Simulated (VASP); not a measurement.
Crystal: Ti3In.

```
In Ti
1.0
     0.00000    3.30000    3.30000
     3.30000    0.00000    3.30000
     3.30000    3.30000    0.00000
In Ti
1 3
Direct
  0.00000 0.00000 0.00000
  0.50000 0.50000 0.50000
  0.25000 0.25000 0.25000
  0.75000 0.75000 0.75000
```

```yaml
Program: VASP 6.6.1
Task: relaxation of cell and atoms
Functional: LDA
Potentials_or_basis: VASP PAW LDA potentials, release 64 (In_d, Ti_sv)
Cutoff: 500 eV
k_mesh: 5 × 5 × 5
Occupations: fermi-dirac, width 0.05 eV
Spin: no spin polarisation
```

At the start: pressure -7.3 GPa; volume 17.97 Å³/atom.

Question: Where does the relaxation end?

Answer: Over 3 steps the energy falls by 28.1 meV/atom and the volume is 16.81 Å³/atom (-6.4 %); space group Fm-3m (No. 225, to 0.1 Å) before and after.

The path:
```
step  energy change (eV)  largest force (eV/Å)  pressure (GPa)  volume (Å³)
   1              0.0000                0.0000           -7.33        71.87
   2             -0.0318                0.0000            7.59        63.66
   3             -0.1124                0.0000           -0.06        67.25
```

Final structure:
```cif
data_structure
_symmetry_space_group_name_H-M 'P 1'
_symmetry_Int_Tables_number 1
_cell_length_a 4.5647
_cell_length_b 4.5647
_cell_length_c 4.5647
_cell_angle_alpha 60.000
_cell_angle_beta 60.000
_cell_angle_gamma 60.000
_cell_volume 67.25
loop_
_atom_site_label
_atom_site_type_symbol
_atom_site_fract_x
_atom_site_fract_y
_atom_site_fract_z
_atom_site_occupancy
In1 In 0.00000 0.00000 0.00000 1
Ti1 Ti 0.50000 0.50000 0.50000 1
Ti2 Ti 0.25000 0.25000 0.25000 1
Ti3 Ti 0.75000 0.75000 0.75000 1
```

The LDA cell relaxation behind this (4 atoms in its input) took 56 s of wall time on one MPI rank of Intel Xeon Platinum 8124M (Skylake/Cascade Lake). Command: `mpirun -np 1 vasp_std > vasp.out`. The host was shared with other jobs.
